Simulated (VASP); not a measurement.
Wanted: the native input for a VASP 6.6.1 run.

| Property | Result |
| --- | --- |
| Task | relaxation of cell and atoms |
| Functional | PBE |
| Potentials or basis | VASP PAW PBE potentials, release 64 (Be, Te, Se) |
| Cutoff | 600 eV |
| k mesh | 3 × 3 × 3 |
| Occupations | gaussian, width 0.15 eV |
| Spin | no spin polarisation |
| Dipole correction | no |
| Further INCAR settings | ALGO = Normal; EDIFF = 1e-07; IBRION = 2; EDIFFG = -0.08; NSW = 36; ISIF = 3 |

The structure of Be3Te2Se lies in POSCAR:

```
Be3Te2Se
1.0
    2.8100344200     -4.6994250900      0.0000000000
    2.8100344200      4.6994250900      0.0000000000
    0.0000000000      0.0000000000      4.3938566900
Be Te Se
3 2 1
Direct
    0.1610669000      0.8389331000      0.0000000000
    0.8389331000      0.1610669000      0.0000000000
    0.0000000000      0.0000000000      0.5000000000
    0.0000000000      0.5000000000      0.5000000000
    0.5000000000      0.0000000000      0.5000000000
    0.5000000000      0.5000000000      0.0000000000
```

The cell was generated, and may not be a known phase.

One way to write it, as run:

INCAR

```
SYSTEM = Be3Te2Se
PREC = Accurate
ENCUT = 600
EDIFF = 1E-7
ISMEAR = 0
SIGMA = 0.15
LREAL = .FALSE.
LASPH = .TRUE.
NELM = 120
ALGO = Normal
ISIF = 3
LWAVE = .FALSE.
LCHARG = .FALSE.
GGA = PE
IBRION = 2
NSW = 36
EDIFFG = -0.08
GGA_COMPAT = .FALSE.
NELMIN = 4
```

KPOINTS

```
Automatic mesh
0
G
  3 3 3
  0 0 0
```

Potentials or basis: VASP PAW PBE potentials, release 64 (Be, Te, Se).

Launch:

```bash
$ cat potpaw_PBE.64/Be/POTCAR potpaw_PBE.64/Te/POTCAR potpaw_PBE.64/Se/POTCAR > POTCAR
$ mpirun -np 1 vasp_std > vasp.out
```

It gave:

```yaml
Relaxed_volume: 18.49 Å³/atom
Relaxed_cell: a = 5.257 Å, b = 5.257 Å, c = 4.041 Å, α = 90.00°, β = 90.00°, γ = 83.41°
Space_group_after_relaxing_to_0.1_Å: Cmmm (No. 65)
Energy_gained_by_relaxing: 499.4 meV/atom
Ionic_steps: 14
Pressure_after_relaxing: -0.4 GPa
Largest_force_after_relaxing: 0.051 eV/Å
Band_gap_on_the_k_mesh: zero (bands 12 and 13 overlap by 1.22 eV)
```

Caveat: the k points lie up to 0.52 Å⁻¹ apart in the final cell, too coarse for converged energies and pressures of a metal; spin-orbit coupling is left out, which moves the levels of the heavy elements; the relaxation stopped at a loose force limit of 0.08 eV/Å, so its end isn't a converged minimum.

Run time: 4.7 min on 1 thread of Intel Xeon 8481C, on a shared host, peak memory 0.3 GiB.
